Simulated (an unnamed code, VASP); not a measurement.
**HW16S32 in VASP and in the unnamed code**

```
CELL_PARAMETERS angstrom
-3.15800 -5.46982 0.00000
9.47400 -5.46982 0.00000
0.00000 1.82327 12.32667
ATOMIC_POSITIONS crystal
W 0.00428 0.00141 0.00054
W 0.50350 0.00118 0.00079
W 0.25128 0.25173 0.00153
W 0.37728 0.12568 0.50304
W 0.75300 0.25191 0.00062
W 0.87736 0.12603 0.50285
W 0.50425 0.50073 0.99878
W 0.62777 0.37604 0.50348
W 0.00581 0.50095 0.00080
W 0.12723 0.37581 0.50345
W 0.75490 0.75105 0.00038
W 0.87718 0.62591 0.50302
W 0.25479 0.75049 0.00042
W 0.37691 0.62592 0.50329
W 0.12717 0.87560 0.50263
W 0.62719 0.87577 0.50259
S 0.09505 0.03183 0.37499
S 0.59515 0.03200 0.37503
S 0.34582 0.28187 0.37591
S 0.47082 0.15747 0.87337
S 0.84537 0.28234 0.37526
S 0.97118 0.15755 0.87281
S 0.59458 0.53195 0.37530
S 0.72324 0.40828 0.87250
S 0.09490 0.53201 0.37573
S 0.22209 0.40690 0.87249
S 0.84494 0.78179 0.37483
S 0.97222 0.65766 0.87246
S 0.34505 0.78160 0.37495
S 0.47297 0.65669 0.87224
S 0.22189 0.90709 0.87293
S 0.72210 0.90744 0.87323
S 0.15920 0.05303 0.63061
S 0.65955 0.05313 0.63058
S 0.40954 0.30312 0.63123
S 0.53565 0.17829 0.12865
S 0.90976 0.30317 0.63109
S 0.03371 0.17865 0.12902
S 0.65943 0.55370 0.63097
S 0.78651 0.42859 0.12851
S 0.15921 0.55328 0.63129
S 0.26997 0.42473 0.13333
S 0.90938 0.80337 0.63054
S 0.03641 0.67929 0.12854
S 0.40929 0.80354 0.63061
S 0.53684 0.67774 0.12768
S 0.28607 0.92797 0.12865
S 0.78664 0.92841 0.12821
H 0.15776 0.38800 0.22012
```

Alike in both runs: functional PBE; k mesh 2 × 1 × 1; occupations gaussian, width 0.05 eV; collinear spin.

The unnamed code relaxed the structure, and its values are those at the end. VASP's run is a single point on that final structure, the one shown.

```csv
,VASP,unnamed code
version,VASP 6.6.1,unnamed code
potentials or method,"VASP PAW PBE potentials, release 64 (W_sv, S, H)","scalar-relativistic, plane waves, PAW"
plane-wave cutoff (eV),520,420
valence electrons in the cell,417,417
```

|  | VASP | unnamed code | unnamed code less VASP |
| --- | --- | --- | --- |
| rms of the force components (eV/Å) | 0.008 | 0.006 | -0.0023 |
| net moment per atom (μB) | 0.00 | 0.00 | 0.000 |

With one functional, cell and mesh, what is left measures potentials, basis and numerics. The unnamed code's warnings: filled band counts differ across k points, seeded moment not kept.

The k mesh is coarse, so the values compare programs but aren't converged. Spin-orbit coupling is off throughout.

Time and hardware:

|  | VASP | unnamed code |
| --- | --- | --- |
| wall time | not given | 12 min |
| run on | 1 MPI rank | 4 threads |
| processor | AMD EPYC 7R13 (Zen 3) | Arm Neoverse N1 |
| GPUs | 1 NVIDIA H100 GPU | none |
| launch command | `mpirun -np 1 vasp_std > vasp.out` | `dft run input.yaml --threads 4 --pin off --max-ram 10240MiB --backend cpu --events-out ev --progress --plain --runs-dir out` |

Each run was timed once on a shared host, so it is rough. The unnamed code's time covers its whole relaxation, of 16 steps. The unnamed code was a development build. These times show the scale of the cost.
